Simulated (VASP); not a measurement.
# C (Fd-3m) in VASP: single point with PBE

Aim: the single point of C with PBE.

Everything below comes from runs of VASP 6.6.1. Logs are shortened: lines on timing, memory, paths and dates and some standing lists are left out, and cuts for length are marked.

### 1 The cell of the first run

The structure is cubic, space group Fd-3m (No. 227). The conventional cell has a = 3.572 Å, b = 3.572 Å, c = 3.572 Å, α = 90.00°, β = 90.00°, γ = 90.00°. Within 2.1 Å of C (site symmetry -43m) lie 4 C at 1.55 Å.

### 2 Single point, PBE

File INCAR:

```
  PREC = Accurate
  ENCUT = 600
  EDIFF = 1E-6
  ISMEAR = 0
  SIGMA = 0.01
  LREAL = False
  LASPH = True
  NELM = 120
  ALGO = Normal
  ISIF = 2
  LWAVE = False
  LCHARG = False
  GGA = PE
  NBANDS = 26
  GGA_COMPAT = False
```

File KPOINTS:

```
Automatic mesh
0
Gamma
  6 6 6
```

File POSCAR:

```
C
1.0
    3.5716976041      0.0000000000      0.0000000000
    0.0000000000      3.5716976041      0.0000000000
    0.0000000000      0.0000000000      3.5716976041
C
8
Direct
    0.0000000000      0.0000000000      0.0000000000
    0.0000000000      0.5000000000      0.5000000000
    0.5000000000      0.0000000000      0.5000000000
    0.5000000000      0.5000000000      0.0000000000
    0.2500000000      0.2500000000      0.2500000000
    0.2500000000      0.7500000000      0.7500000000
    0.7500000000      0.2500000000      0.7500000000
    0.7500000000      0.7500000000      0.2500000000
```

Potentials or basis: VASP PAW PBE potentials, release 64 (C).

Launch:

```bash
> cat potpaw_PBE.64/C/POTCAR > POTCAR
> mpirun -np 1 vasp_std > vasp.out
```

OUTCAR:

```text
PREC = Accurate
   ENCUT = 600
   EDIFF = 1E-6
   ISMEAR = 0
   LREAL = False
   LASPH = True
   NELM = 120
   ISIF = 2
   GGA = PE

 ion  position               nearest neighbor table
   1  0.000  0.000  0.000-   5 1.55   6 1.55   7 1.55   8 1.55
   2  0.000  0.500  0.500-   5 1.55   6 1.55   7 1.55   8 1.55
   3  0.500  0.000  0.500-   5 1.55   6 1.55   7 1.55   8 1.55
   4  0.500  0.500  0.000-   5 1.55   6 1.55   7 1.55   8 1.55
   5  0.250  0.250  0.250-   1 1.55   2 1.55   3 1.55   4 1.55
   6  0.250  0.750  0.750-   1 1.55   2 1.55   3 1.55   4 1.55
   7  0.750  0.250  0.750-   1 1.55   2 1.55   3 1.55   4 1.55
   8  0.750  0.750  0.250-   1 1.55   2 1.55   3 1.55   4 1.55

  LATTYP: Found a simple cubic cell.
 ALAT       =     3.5716976041

  Lattice vectors:

 A1 = (   3.5716976041,   0.0000000000,   0.0000000000)
 A2 = (   0.0000000000,   3.5716976041,   0.0000000000)
 A3 = (   0.0000000000,   0.0000000000,   3.5716976041)

Analysis of symmetry for initial positions (statically):
=====================================================================
 Subroutine PRICEL returns following result:

  LATTYP: Found a face centered cubic cell.
 ALAT       =     3.5716976041

  Lattice vectors:

 A1 = (   1.7858488021,  -1.7858488021,   0.0000000000)
 A2 = (   1.7858488021,   0.0000000000,   1.7858488020)
 A3 = (   0.0000000000,  -1.7858488021,   1.7858488021)

   4 primitive cells build up your supercell.

 Routine SETGRP: Setting up the symmetry group for a
 simple cubic supercell.

 Subroutine GETGRP returns: Found 48 space group operations
 (whereof 24 operations were pure point group operations)
 out of a pool of 48 trial point group operations.

The static configuration has the point symmetry T_d .
 The point group associated with its full space group is O_h .

Analysis of symmetry for dynamics (positions and initial velocities):
=====================================================================
 Subroutine PRICEL returns following result:

  LATTYP: Found a face centered cubic cell.
 ALAT       =     3.5716976041

  Lattice vectors:

 A1 = (   1.7858488021,  -1.7858488021,   0.0000000000)
 A2 = (   1.7858488021,   0.0000000000,   1.7858488020)
 A3 = (   0.0000000000,  -1.7858488021,   1.7858488021)

   4 primitive cells build up your supercell.

 Routine SETGRP: Setting up the symmetry group for a
 simple cubic supercell.

 Subroutine GETGRP returns: Found 48 space group operations
 (whereof 24 operations were pure point group operations)
 out of a pool of 48 trial point group operations.

The dynamic configuration has the point symmetry T_d .
 The point group associated with its full space group is O_h .

 Subroutine INISYM returns: Found 48 space group operations
 (whereof 24 operations are pure point group operations),
 and found     4 'primitive' translations

----------------------------------------------------------------------------------------

                                     Primitive cell

  volume of cell :      11.3911

  direct lattice vectors                    reciprocal lattice vectors
     1.785848802 -1.785848802  0.000000000     0.279978909 -0.279978909 -0.279978909
     1.785848802  0.000000000  1.785848802     0.279978909  0.279978909  0.279978909
     0.000000000 -1.785848802  1.785848802    -0.279978909 -0.279978909  0.279978909

  length of vectors
     2.525571596  2.525571596  2.525571596     0.484937696  0.484937696  0.484937696

  position of ions in fractional coordinates (direct lattice)
     0.000000000  0.000000000  0.000000000
     0.750000000  0.750000000  0.750000000

  ion indices of the primitive-cell ions
   primitive index   ion index
                 1           1
                 2           5

----------------------------------------------------------------------------------------

 KPOINTS: Automatic mesh

Automatic generation of k-mesh.
 Grid dimensions read from file:
 generate k-points for:    6    6    6

 Generating k-lattice:

  Cartesian coordinates                     Fractional coordinates (reciprocal lattice)
     0.046663152  0.000000000  0.000000000     0.166666667  0.000000000  0.000000000
     0.000000000  0.046663152  0.000000000     0.000000000  0.166666667  0.000000000
     0.000000000  0.000000000  0.046663152     0.000000000  0.000000000  0.166666667

  Length of vectors
     0.046663152  0.046663152  0.046663152

  Shift w.r.t. Gamma in fractional coordinates (k-lattice)
     0.000000000  0.000000000  0.000000000

 Subroutine IBZKPT returns following result:
 ===========================================

 Found     20 irreducible k-points:

 Following reciprocal coordinates:
            Coordinates               Weight
  0.000000  0.000000  0.000000      1.000000
  0.166667  0.000000  0.000000      6.000000
  0.333333  0.000000  0.000000      6.000000
  0.500000  0.000000  0.000000      3.000000
  0.166667  0.166667  0.000000     12.000000
  0.333333  0.166667  0.000000     24.000000
[... 12 lines left out ...]
  0.500000  0.500000  0.333333      6.000000
  0.500000  0.500000  0.500000      1.000000
   k-points           NKPTS =     20   k-points in BZ     NKDIM =     20   number of bands    NBANDS=     26
   number of dos      NEDOS =    301   number of ions     NIONS =      8
   total plane-waves  NPLWV =  27000
   dimension x,y,z NGX =    30 NGY =   30 NGZ =   30
   dimension x,y,z NGXF=    60 NGYF=   60 NGZF=   60
   ions per type =               8
   NGX,Y,Z   is equivalent  to a cutoff of  13.96, 13.96, 13.96 a.u.
   NGXF,Y,Z  is equivalent  to a cutoff of  27.93, 27.93, 27.93 a.u.
 SYSTEM =  unknown system
   PREC   = accura    normal or accurate (medium, high low for compatibility)
   ISTART =      0    job   : 0-new  1-cont  2-samecut
   ICHARG =      2    charge: 1-file 2-atom 10-const
   ISPIN  =      1    spin polarized calculation?
   LNONCOLLINEAR =      F non collinear calculations
   LSORBIT =      F    spin-orbit coupling
   LASPH  =      T    aspherical Exc in radial PAW
   ENCUT  =  600.0 eV  44.10 Ry    6.64 a.u.   7.13  7.13  7.13*2*pi/ulx,y,z
   NELM   =    120;   NELMIN=  2; NELMDL= -5     # of ELM steps
   EDIFF  = 0.1E-05   stopping-criterion for ELM
   LREAL  =      F    real-space projection
   EDIFFG = 0.1E-04   stopping-criterion for IOM
   NSW    =      0    number of steps for IOM
   IBRION =     -1    ionic relax: 0-MD 1-quasi-New 2-CG
   NFREE  =      0    steps in history (QN), initial steepest desc. (CG)
   ISIF   =      2    stress and relaxation
   ISYM   =      2    0-nonsym 1-usesym 2-fastsym
   POTIM  = 0.5000    time-step for ionic-motion
   TEBEG  =    0.0;   TEEND  =   0.0 temperature during run
   PSTRESS=    0.0 pullay stress
   NELECT =      32.0000    total number of electrons
   NUPDOWN=      -1.0000    fix difference up-down
   EMIN   =  10.00;   EMAX   =-10.00  energy-range for DOS
   EFERMI =   0.00;   METHOD = LEGACY
   ISMEAR =     0;   SIGMA  =   0.01  broadening in eV -4-tet -1-fermi 0-gaus
   EFERMI_NEDOS =   21; number of points for ismear=-14 and -15
   IALGO  =     38    algorithm
   IMIX   =      4    mixing-type and parameters
     AMIX     =   0.40;   BMIX     =  1.00
     AMIX_MAG =   1.60;   BMIX_MAG =  1.00
  volume/ion in A,a.u.               =       5.70        38.44
  Fermi-wavevector in a.u.,A,eV,Ry     =   1.455180  2.749892 28.811013  2.117550
  Thomas-Fermi vector in A             =   2.572245
   LORBIT       =      0    0 simple, 1 ext, 2 COOP (PROOUT), +10 PAW based schemes
   GGA     = PE    functional components
   LHFCALC =     F    Hartree Fock is set to
   AEXX    =    0.0000 exact exchange contribution
   IVDW    =     0    specifies the selected vdW correction
   LEPSILON=     F    determine dielectric tensor
   LRPA    =     F    only Hartree local field effects (RPA)
 non-spin polarized calculation
 Gauss-broadening in eV      SIGMA  =   0.01
  energy-cutoff  :      600.00
  volume of cell :       45.56
 maximum number of plane-waves:      1568
 NGX is ok and might be reduce to    30

 number of electron      31.9999991 magnetization

 Free energy of the ion-electron system (eV)
  ---------------------------------------------------
  ext. energy  EPLUGINS =         0.00000000
  ---------------------------------------------------
  free energy    TOTEN  =       -72.76177964 eV

  energy without entropy =      -72.76177964  energy(sigma->0) =      -72.76177964

 E-fermi :   9.7208     XC(G=0): -13.2298

 val. band max:        9.6683446742   @ k =   0.0000   0.0000   0.0000
 cond. band min:      13.8123602858   @ k =   0.3333   0.0000   0.0000
 fundamental gap:      4.1440156115
 Fermi energy:         9.7208366765

 k-point     1 :       0.0000    0.0000    0.0000
  band No.  band energies     occupation
      1     -11.7522      2.00000
      2      -3.0666      2.00000
      3      -3.0666      2.00000
      4      -3.0666      2.00000
      5      -3.0666      2.00000
      6      -3.0666      2.00000
[... 18 lines left out ...]
     25      15.2471      0.00000
     26      22.9043      0.00000

 k-point     2 :       0.1667    0.0000    0.0000
  band No.  band energies     occupation
      1     -11.4968      2.00000
      2      -5.5835      2.00000
      3      -2.9084      2.00000
      4      -2.9084      2.00000
      5      -2.9084      2.00000
      6      -2.9084      2.00000
[... 18 lines left out ...]
     25      16.3721      0.00000
     26      23.0298      0.00000

 k-point     3 :       0.3333    0.0000    0.0000
  band No.  band energies     occupation
      1     -10.7334      2.00000
      2      -7.7438      2.00000
      3      -2.5269      2.00000
      4      -2.5269      2.00000
      5      -2.5269      2.00000
      6      -2.5269      2.00000
[... 18 lines left out ...]
     25      18.6652      0.00000
     26      22.3067      0.00000

 k-point     4 :       0.5000    0.0000    0.0000
  band No.  band energies     occupation
      1      -9.4746      2.00000
      2      -9.4746      2.00000
      3      -2.2823      2.00000
      4      -2.2823      2.00000
      5      -2.2823      2.00000
      6      -2.2823      2.00000
[... 18 lines left out ...]
     25      21.2167      0.00000
     26      21.2169      0.00000

 k-point     5 :       0.1667    0.1667    0.0000
  band No.  band energies     occupation
      1     -11.2418      2.00000
      2      -5.3701      2.00000
      3      -5.3701      2.00000
      4      -2.9746      2.00000
      5      -2.6079      2.00000
      6      -0.3095      2.00000
[... 18 lines left out ...]
     25      17.5487      0.00000
     26      23.2467      0.00000

 k-point     6 :       0.3333    0.1667    0.0000
  band No.  band energies     occupation
      1     -10.4811      2.00000
      2      -7.5074      2.00000
      3      -4.7613      2.00000
      4      -3.1723      2.00000
      5      -1.9999      2.00000
      6      -0.5194      2.00000
[... 311 lines left out ...]
 k-point    17 :       0.3333    0.3333    0.3333
  band No.  band energies     occupation
      1      -8.7459      2.00000
      2      -6.0199      2.00000
      3      -6.0199      2.00000
      4      -6.0199      2.00000
      5      -2.3068      2.00000
      6      -2.3068      2.00000
[... 18 lines left out ...]
     25      20.3603      0.00000
     26      20.8411      0.00000

 k-point    18 :       0.5000    0.3333    0.3333
  band No.  band energies     occupation
      1      -7.5558      2.00000
      2      -7.5558      2.00000
      3      -5.5504      2.00000
      4      -5.5504      2.00000
      5      -3.1970      2.00000
      6      -3.1970      2.00000
[... 18 lines left out ...]
     25      19.0397      0.00000
     26      19.0397      0.00000

 k-point    19 :       0.5000    0.5000    0.3333
  band No.  band energies     occupation
      1      -6.4891      2.00000
      2      -6.4891      2.00000
      3      -6.4891      2.00000
      4      -6.4891      2.00000
      5      -2.7253      2.00000
      6      -2.7253      2.00000
[... 18 lines left out ...]
     25      19.0839      0.00000
     26      19.0839      0.00000

 k-point    20 :       0.5000    0.5000    0.5000
  band No.  band energies     occupation
      1      -6.0016      2.00000
      2      -6.0016      2.00000
      3      -6.0016      2.00000
      4      -6.0016      2.00000
      5      -3.6590      2.00000
      6      -3.6590      2.00000
[... 18 lines left out ...]
     25      18.4595      0.00000
     26      18.4595      0.00000

------------------------ aborting loop because EDIFF is reached ----------------------------------------

  FORCE on cell =-STRESS in cart. coord.  units (eV):
  Direction    XX          YY          ZZ          XY          YZ          ZX
  --------------------------------------------------------------------------------------
  -------------------------------------------------------------------------------------
  Total       -0.0125574     -0.0125574     -0.0125574      0.0000000      0.0000000      0.0000000
  in kB       -0.4415574     -0.4415574     -0.4415574      0.0000000      0.0000000      0.0000000
  external PRESSURE =      -0.4415574 kB  Pullay stress =       0.0000000 kB

 VOLUME and BASIS-vectors are now :
 -----------------------------------------------------------------------------
  energy-cutoff  :      600.00
  volume of cell :       45.56
      direct lattice vectors                 reciprocal lattice vectors
     3.571697604  0.000000000  0.000000000     0.279978909  0.000000000  0.000000000
     0.000000000  3.571697604  0.000000000     0.000000000  0.279978909  0.000000000
     0.000000000  0.000000000  3.571697604     0.000000000  0.000000000  0.279978909

 POSITION                                       TOTAL-FORCE (eV/Angst)
 -----------------------------------------------------------------------------------
      0.00000      0.00000      0.00000         0.000000     -0.000000      0.000000
      0.00000      1.78585      1.78585         0.000000     -0.000000      0.000000
      1.78585      0.00000      1.78585         0.000000     -0.000000      0.000000
      1.78585      1.78585      0.00000         0.000000     -0.000000      0.000000
      0.89292      0.89292      0.89292        -0.000000      0.000000     -0.000000
      0.89292      2.67877      2.67877        -0.000000      0.000000     -0.000000
      2.67877      0.89292      2.67877        -0.000000      0.000000     -0.000000
      2.67877      2.67877      0.89292        -0.000000      0.000000     -0.000000
 -----------------------------------------------------------------------------------
    total drift:                                0.000000      0.000000      0.000000

  FREE ENERGIE OF THE ION-ELECTRON SYSTEM (eV)
  ---------------------------------------------------
  free  energy   TOTEN  =       -72.7617796442 eV

  energy  without entropy=      -72.7617796442  energy(sigma->0) =      -72.76177964
```

It took 28 s on 1 thread of Intel Xeon 8481C, shared host; peak memory 0.17 GiB.

What came out:

```yaml
Free_energy: -72.7618 eV
Pressure: 0.0 GPa
Band_gap_on_the_k_mesh: 4.14 eV
```

A k mesh can miss the band edges.
